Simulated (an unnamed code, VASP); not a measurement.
**CaO in VASP and in the unnamed code**

POSCAR

```
CaO
1.0
    0.0000000000      2.3975501265      2.3975501265
    2.3256236227      0.0000000000      2.3975501265
    2.3256236227      2.3975501265      0.0000000000
Ca O
1 1
Direct
    0.0000000000      0.0000000000      0.0000000000
    0.5000000000      0.5000000000      0.5000000000
```

File INCAR.step1:

```
SYSTEM = CaO
PREC = Accurate
ENCUT = 520
EDIFF = 1E-5
ISMEAR = 0
SIGMA = 0.01
LREAL = .False.
LASPH = .True.
NELM = 60
ALGO = Normal
ISIF = 2
LWAVE = .True.
LCHARG = .False.
GGA = PE
NBANDS = 15
```

Contents of INCAR.step2:

```
SYSTEM = CaO
PREC = Accurate
ENCUT = 520
EDIFF = 1E-7
ISMEAR = 0
SIGMA = 0.01
LREAL = .False.
LASPH = .True.
NELM = 60
ALGO = Normal
ISIF = 2
LWAVE = .False.
LCHARG = .False.
GGA = PE
LHFCALC = .True.
HFSCREEN = 0.2079
PRECFOCK = Normal
ISTART = 1
NBANDS = 15
```

The input KPOINTS:

```
Automatic mesh
0
Gamma
  6 6 6
  0 0 0
```

Input for the unnamed code:

```yaml
crystal:
  lattice:
    - [0.0, 2.3975501265, 2.3975501265]
    - [2.3256236227, 0.0, 2.3975501265]
    - [2.3256236227, 2.3975501265, 0.0]
  atoms:
    - { symbol: Ca, position: [0.0, 0.0, 0.0] }
    - { symbol: O, position: [0.5, 0.5, 0.5] }
kpoints:
  mp_grid: { grid: [6, 6, 6] }
  band_path:
    path:
      - [0.0, 0.0, 0.0]
      - [0.5, 0.0, 0.5]
      - [0.625, 0.25, 0.625]
      - [0.375, 0.375, 0.75]
      - [0.5, 0.5, 0.5]
      - [0.5, 0.25, 0.75]
    npoints: 1
hamiltonian:
  xc: hse06
scf:
  occupations: { method: fixed }
  n_extra_bands: 4
output:
  forces: true
  stress: true
  eigenvalues: true
```

Change from the starting cell: uniaxial_x strain -3.0%.

Alike in both runs: task single point; functional HSE06; k mesh 6 × 6 × 6; no spin polarisation.

|  | VASP | unnamed code |
| --- | --- | --- |
| version | VASP 6.6.1 | unnamed code |
| potentials or method | VASP PAW PBE potentials, release 64 (Ca_sv, O) | plane waves, PAW |
| plane-wave cutoff (eV) | 520 | 420 |
| occupations | gaussian, width 0.01 eV | fixed |
| valence electrons in the cell | 16 | 16 |

The unnamed code gave:

* gap on the k mesh at the Fermi level (eV): 5.19
* pressure (GPa): 4.2
* traceless stress, the component that is largest in VASP (GPa): 4.09

Question: What did VASP give for the same quantities?

Answer: gap on the k mesh at the Fermi level (eV): 5.17; pressure (GPa): 5.1; traceless stress, the component that is largest in VASP (GPa): 4.29.

The unnamed code's warnings: stress exchange threshold loose, stress scf threshold loose.
